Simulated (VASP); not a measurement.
# Au (I4/mmm) in VASP: single point with PBE

Aim: the single point of Au with PBE.

All numbers are computed with VASP 6.6.1; they aren't measurements. Logs are shortened: lines on timing, memory, paths and dates and some standing lists are left out, and cuts for length are marked.

## (1) The cell of the first run

It takes space group I4/mmm (No. 139, tetragonal). The conventional cell has a = 4.047 Å, b = 4.047 Å, c = 3.781 Å, α = 90.00°, β = 90.00°, γ = 90.00°. Within 4.5 Å of Au (site symmetry 4/mmm) lie 14 Au at 3.43 to 4.05 Å.

## (2) Single point, PBE

Input file INCAR:

```
  ALGO = Normal
  EDIFF = 1E-7
  ENCUT = 520
  GGA = PE
  ISIF = 2
  ISMEAR = 0
  LASPH = True
  LCHARG = False
  LREAL = False
  LWAVE = False
  NBANDS = 12
  NELM = 100
  PREC = Accurate
  SIGMA = 0.1
```

Input file KPOINTS:

```
k-points
0
Gamma
  6 6 6
```

Input file POSCAR:

```
Au
1.0
   -2.0233399445      2.0233399445      1.8906493435
    2.0233399445     -2.0233399445      1.8906493435
    2.0233399445      2.0233399445     -1.8906493435
Au
1
Direct
    0.0000000000      0.0000000000      0.0000000000
```

Potentials or basis: VASP PAW PBE potentials, release 64 (Au).

The run is started by

```bash
$ cat potpaw_PBE.64/Au/POTCAR > POTCAR
$ mpirun -np 1 vasp_std > vasp.out
```

OUTCAR:

```text
EDIFF = 1E-7
   ENCUT = 520
   GGA = PE
   ISIF = 2
   ISMEAR = 0
   LASPH = True
   LREAL = False
   NELM = 100
   PREC = Accurate

 ion  position               nearest neighbor table
   1  0.000  0.000  0.000-

  LATTYP: Found a body centered tetragonal cell.
 ALAT       =     4.0466798890
 C/A-ratio  =     0.9344200161

  Lattice vectors:

 A1 = (  -2.0233399445,   2.0233399445,   1.8906493435)
 A2 = (   2.0233399445,  -2.0233399445,   1.8906493435)
 A3 = (   2.0233399445,   2.0233399445,  -1.8906493435)

Analysis of symmetry for initial positions (statically):
=====================================================================
 Subroutine PRICEL returns:
 Original cell was already a primitive cell.

 Routine SETGRP: Setting up the symmetry group for a
 body centered tetragonal supercell.

 Subroutine GETGRP returns: Found 16 space group operations
 (whereof 16 operations were pure point group operations)
 out of a pool of 16 trial point group operations.

The static configuration has the point symmetry D_4h.

Analysis of symmetry for dynamics (positions and initial velocities):
=====================================================================
 Subroutine PRICEL returns:
 Original cell was already a primitive cell.

 Routine SETGRP: Setting up the symmetry group for a
 body centered tetragonal supercell.

 Subroutine GETGRP returns: Found 16 space group operations
 (whereof 16 operations were pure point group operations)
 out of a pool of 16 trial point group operations.

The dynamic configuration has the point symmetry D_4h.

 Subroutine INISYM returns: Found 16 space group operations
 (whereof 16 operations are pure point group operations),
 and found     1 'primitive' translations

----------------------------------------------------------------------------------------

                                     Primitive cell

  volume of cell :      30.9606

  direct lattice vectors                    reciprocal lattice vectors
    -2.023339944  2.023339944  1.890649344     0.000000000  0.247116161  0.264459405
     2.023339944 -2.023339944  1.890649344     0.247116161  0.000000000  0.264459405
     2.023339944  2.023339944 -1.890649344     0.247116161  0.247116161  0.000000000

  length of vectors
     3.429630301  3.429630301  3.429630301     0.361946369  0.361946369  0.349475027

  position of ions in fractional coordinates (direct lattice)
     0.000000000  0.000000000  0.000000000

[... 77 lines left out ...]
   EDIFFG = 0.1E-05   stopping-criterion for IOM
   NSW    =      0    number of steps for IOM
   IBRION =     -1    ionic relax: 0-MD 1-quasi-New 2-CG
   NFREE  =      0    steps in history (QN), initial steepest desc. (CG)
   ISIF   =      2    stress and relaxation
   ISYM   =      2    0-nonsym 1-usesym 2-fastsym
   POTIM  = 0.5000    time-step for ionic-motion
   TEBEG  =    0.0;   TEEND  =   0.0 temperature during run
   PSTRESS=    0.0 pullay stress
   NELECT =      11.0000    total number of electrons
   NUPDOWN=      -1.0000    fix difference up-down
   EMIN   =  10.00;   EMAX   =-10.00  energy-range for DOS
   EFERMI =   0.00;   METHOD = LEGACY
   ISMEAR =     0;   SIGMA  =   0.10  broadening in eV -4-tet -1-fermi 0-gaus
   EFERMI_NEDOS =   21; number of points for ismear=-14 and -15
   IALGO  =     38    algorithm
   IMIX   =      4    mixing-type and parameters
     AMIX     =   0.40;   BMIX     =  1.00
     AMIX_MAG =   1.60;   BMIX_MAG =  1.00
  volume/ion in A,a.u.               =      30.96       208.93
  Fermi-wavevector in a.u.,A,eV,Ry     =   1.159497  2.191131 18.292114  1.344432
  Thomas-Fermi vector in A             =   2.296089
   LORBIT       =      0    0 simple, 1 ext, 2 COOP (PROOUT), +10 PAW based schemes
   GGA     = PE    functional components
   LHFCALC =     F    Hartree Fock is set to
   AEXX    =    0.0000 exact exchange contribution
   IVDW    =     0    specifies the selected vdW correction
   LEPSILON=     F    determine dielectric tensor
   LRPA    =     F    only Hartree local field effects (RPA)
 non-spin polarized calculation
 Gauss-broadening in eV      SIGMA  =   0.10
  energy-cutoff  :      520.00
  volume of cell :       30.96
 maximum number of plane-waves:       851
 NGX is ok and might be reduce to    28
   NGX = 13   NGY = 13   NGZ = 13

 number of electron      10.9999999 magnetization

 Free energy of the ion-electron system (eV)
  ---------------------------------------------------
  ext. energy  EPLUGINS =         0.00000000
  ---------------------------------------------------
  free energy    TOTEN  =        -2.04968825 eV

  energy without entropy =       -2.04123437  energy(sigma->0) =       -2.04546131

 E-fermi :   2.3209     XC(G=0):  -9.4115

 val. band max:        2.3019895959   @ k =  -0.3333   0.3333   0.3333
 cond. band min:       2.3372742514   @ k =   0.5000   0.1667   0.0000
 fundamental gap:      0.0352846555
 Fermi energy:         2.3209149938

 k-point     1 :       0.0000    0.0000    0.0000
  band No.  band energies     occupation
      1      -2.8095      2.00000
      2      -0.4843      2.00000
      3      -0.3335      2.00000
      4      -0.3335      2.00000
      5       0.1893      2.00000
      6       0.3820      2.00000
      7      16.7727      0.00000
      8      16.7727      0.00000
      9      17.9877      0.00000
     10      17.9877      0.00000
     11      18.1429      0.00000
     12      18.1973      0.00000
[... 331 lines left out ...]
 k-point    24 :      -0.1667   -0.3333    0.1667
  band No.  band energies     occupation
      1      -0.8317      2.00000
      2      -0.4398      2.00000
      3      -0.2036      2.00000
      4       0.1257      2.00000
      5       0.3966      2.00000
      6       1.3695      2.00000
      7       8.2775      0.00000
      8      11.7444      0.00000
      9      12.4069      0.00000
     10      15.8124      0.00000
     11      18.9476      0.00000
     12      19.4616      0.00000

 [... further k-points ...]
[... 5 lines left out ...]
  --------------------------------------------------------------------------------------
  -------------------------------------------------------------------------------------
  Total       -2.5497411     -2.5497411     -2.8791688      0.0000000      0.0000000      0.0000000
  in kB     -131.9465335   -131.9465335   -148.9940838      0.0000000      0.0000000      0.0000000
  external PRESSURE =    -137.6290503 kB  Pullay stress =       0.0000000 kB

 VOLUME and BASIS-vectors are now :
 -----------------------------------------------------------------------------
  energy-cutoff  :      520.00
  volume of cell :       30.96
      direct lattice vectors                 reciprocal lattice vectors
    -2.023339944  2.023339944  1.890649344     0.000000000  0.247116161  0.264459405
     2.023339944 -2.023339944  1.890649344     0.247116161  0.000000000  0.264459405
     2.023339944  2.023339944 -1.890649344     0.247116161  0.247116161  0.000000000

 POSITION                                       TOTAL-FORCE (eV/Angst)
 -----------------------------------------------------------------------------------
      0.00000      0.00000      0.00000         0.000000     -0.000000      0.000000
 -----------------------------------------------------------------------------------
    total drift:                               -0.000000     -0.000000     -0.000000

  FREE ENERGIE OF THE ION-ELECTRON SYSTEM (eV)
  ---------------------------------------------------
  free  energy   TOTEN  =        -2.0496882529 eV

  energy  without entropy=       -2.0412343686  energy(sigma->0) =       -2.04546131
```

stdout:

```text
POSCAR found type information on POSCAR Au
 POSCAR found :  1 types and       1 ions
 scaLAPACK will be used
 LDA part: xc-table for (Slater+PW92), standard interpolation
 POSCAR, INCAR and KPOINTS ok, starting setup
 FFT: planning ... GRIDC
 FFT: planning ... GRID_SOFT
 FFT: planning ... GRID
 WAVECAR not read
 entering main loop
```

Wall time 6 s (1 thread of Intel Xeon 6975P-C (Granite Rapids), shared host); peak memory 0.15 GiB.

What came out:

* Free energy: -2.0497 eV
* Pressure: -13.8 GPa

Stress tensor (GPa, compression positive):
```
-13.19   0.00   0.00
  0.00 -13.19   0.00
  0.00   0.00 -14.90
```

Caveat: the k points lie up to 0.38 Å⁻¹ apart; spin-orbit coupling is left out, which moves the levels of the heavy elements.
